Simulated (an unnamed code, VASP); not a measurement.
One calculation of Zr, two programs

Contents of POSCAR:

```
Zr
1.0
   -1.8154741529      2.2108220518      1.6195139336
    2.2108220518     -1.8154741529      1.6195139336
    3.6415373882      3.6415373882     -0.8954335327
Zr
2
Direct
    0.0416017403      0.9583982597      0.0000000000
    0.7083982597      0.2916017403      0.5000000000
```

File INCAR.step1:

```
SYSTEM = Zr
PREC = Accurate
ENCUT = 520
ISMEAR = -1
SIGMA = 0.1
LREAL = .False.
LASPH = .True.
NELM = 60
NBANDS = 19
GGA = PE
ALGO = Normal
EDIFF = 1E-4
LWAVE = .True.
LCHARG = .False.
```

Contents of INCAR.step2:

```
SYSTEM = Zr
PREC = Accurate
ENCUT = 520
EDIFF = 1E-6
ISMEAR = -1
SIGMA = 0.1
LREAL = .False.
LASPH = .True.
NELM = 60
ALGO = Normal
ISIF = 2
LWAVE = .False.
LCHARG = .True.
METAGGA = R2SCAN
LMIXTAU = .True.
LELF = .True.
LVHAR = .True.
NBANDS = 19
ISTART = 1
```

KPOINTS

```
regular mesh
0
Gamma
  13 13 7
  0 0 0
```

Input for the unnamed code:

```yaml
crystal:
  lattice:
    - [-1.8154741529, 2.2108220518, 1.6195139336]
    - [2.2108220518, -1.8154741529, 1.6195139336]
    - [3.6415373882, 3.6415373882, -0.8954335327]
  atoms:
    - { symbol: Zr, position: [0.0416017403, 0.9583982597, 0.0] }
    - { symbol: Zr, position: [0.7083982597, 0.2916017403, 0.5] }
hamiltonian:
  xc: r2scan
  pseudopotentials:
    kind: paw
    paw:
      Zr: "pseudopotentials/Zr.paw"
basis:
  ecutwfc: 500
  fft_grid_basis: typed
kpoints:
  mp_grid: { grid: [13, 13, 7], shift: [0, 0, 0] }
magnetization:
  spin_polarized: false
scf:
  occupations: { method: fermi_dirac, width: 0.1 }
  lower_state_search: "off"
output:
  stress: true
```

Alike in both runs: task single point; functional r2SCAN; k mesh 13 × 13 × 7; occupations fermi-dirac, width 0.1 eV; no spin polarisation.

```csv
,VASP,unnamed code
version,VASP 6.6.1,unnamed code
potentials or method,"VASP PAW PBE potentials, release 64 (Zr_sv)","plane waves (500 eV) with PAW, scalar-relativistic"
plane-wave cutoff (eV),520,500
valence electrons in the cell,24,24
```

```csv
,VASP,unnamed code,unnamed code less VASP
pressure (GPa),-3.5,-3.5,+0.03
```

VASP's potentials were made for PBE, not for r2SCAN.

Cost of the runs:

- unnamed code: 32 s of wall time on 1 thread of an Intel Xeon Platinum 8259CL (Skylake/Cascade Lake), started by `dft run input.yaml --threads 1 --pin off --max-ram 3584MiB --backend cpu --events-out ev --progress --plain --runs-dir out`.

Each run was timed once on a host shared with other jobs, which can slow it. A run may also have computed things that aren't shown. The unnamed code was a development build.
